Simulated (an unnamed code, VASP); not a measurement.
**GaSb: VASP beside the unnamed code**

Contents of INCAR:

```
SYSTEM = GaSb
PREC     = Accurate       ! precision mode
ENCUT    = 500            ! plane-wave cutoff, eV
EDIFF    = 1E-7           ! SCF threshold, eV
ISMEAR   = 0              ! smearing method
SIGMA    = 0.01           ! smearing width, eV
LREAL    = .False.        ! projectors in reciprocal space
LASPH    = .True.         ! aspherical terms in the spheres
NELM     = 120            ! most SCF steps
ALGO     = Normal         ! electronic algorithm
ISIF     = 3              ! what is computed and relaxed
LWAVE    = .False.        ! write WAVECAR
LCHARG   = .False.        ! write CHGCAR
IBRION   = 2              ! ionic algorithm
NSW      = 100            ! ionic steps
EDIFFG   = -0.002         ! ionic threshold
GGA_COMPAT= .False.      
NELMIN   = 4
```

Contents of KPOINTS:

```
Automatic mesh
0
Gamma
  8 8 8
  0 0 0
```

POSCAR

```
GaSb
1.0
    0.0000000000      3.0244354420      3.0244354420
    3.0244354420      0.0000000000      3.0244354420
    3.0244354420      3.0244354420      0.0000000000
Ga Sb
1 1
Direct
    0.0000000000      0.0000000000      0.0000000000
    0.2500000000      0.2500000000      0.2500000000
```

Input for the unnamed code:

```yaml
crystal:
  lattice:
    - [0.0, 3.024435442, 3.024435442]
    - [3.024435442, 0.0, 3.024435442]
    - [3.024435442, 3.024435442, 0.0]
  atoms:
    - { symbol: Ga, position: [0.0, 0.0, 0.0] }
    - { symbol: Sb, position: [0.25, 0.25, 0.25] }
basis:
  ecutwfc: 600.0
kpoints:
  mp_grid: { grid: [8, 8, 8] }
hamiltonian:
  xc: lda
  pseudopotentials: { kind: paw, paw: { folder: soft_1 } }
scf:
  occupations: { method: gaussian, width: 0.01 }
output:
  forces: true
  stress: true
  eigenvalues: true
  write_density: true
  write_potential: true
  elf: true
  volumetric_format: npy
relax:
  adjacent_minimum: "off"
  f_tol: 0.002
  max_steps: 80
  cell: { stress_tol: 0.02 }
```

Alike in both runs: task relaxation of cell and atoms; functional LDA; k mesh 8 × 8 × 8; occupations gaussian, width 0.01 eV; no spin polarisation.

|  | VASP | unnamed code |
| --- | --- | --- |
| version | VASP 6.6.1 | unnamed code |
| potentials or method | VASP PAW LDA potentials, release 64 (Ga_d, Sb), cutoff 500 eV | scalar-relativistic, plane waves, PAW |
| valence electrons in the cell | 18 | 28 |

|  | VASP | unnamed code | unnamed code less VASP |
| --- | --- | --- | --- |
| gap on the k mesh at the Fermi level, each at its own relaxed structure (eV) | 0.10 | 0.08 | -0.021 |
| relaxed volume (Å³/atom) | 27.75 | 27.64 | -0.110 |
| relaxed cell length with the largest relative difference (Å) | 4.281 | 4.276 | -0.0057 |

LDA's correlation is that of Perdew and Zunger in VASP and of Perdew and Wang (1992) in the unnamed code. VASP's potentials hold 18 valence electrons a cell and the unnamed code's 28, so a difference there can come from the potentials and not from the codes.

Neither program's run includes spin-orbit coupling.

Time and hardware:

- unnamed code: 5 s of wall time on 4 threads of an Arm Neoverse V1, started by `dft run input.yaml --threads 4 --pin off --max-ram 10240MiB --backend cpu --events-out ev --progress --plain --runs-dir out`.

Each time is that of a single run on a host shared with other jobs, which can slow it. The unnamed code's time covers its whole relaxation, of 3 steps. The unnamed code was a development build.
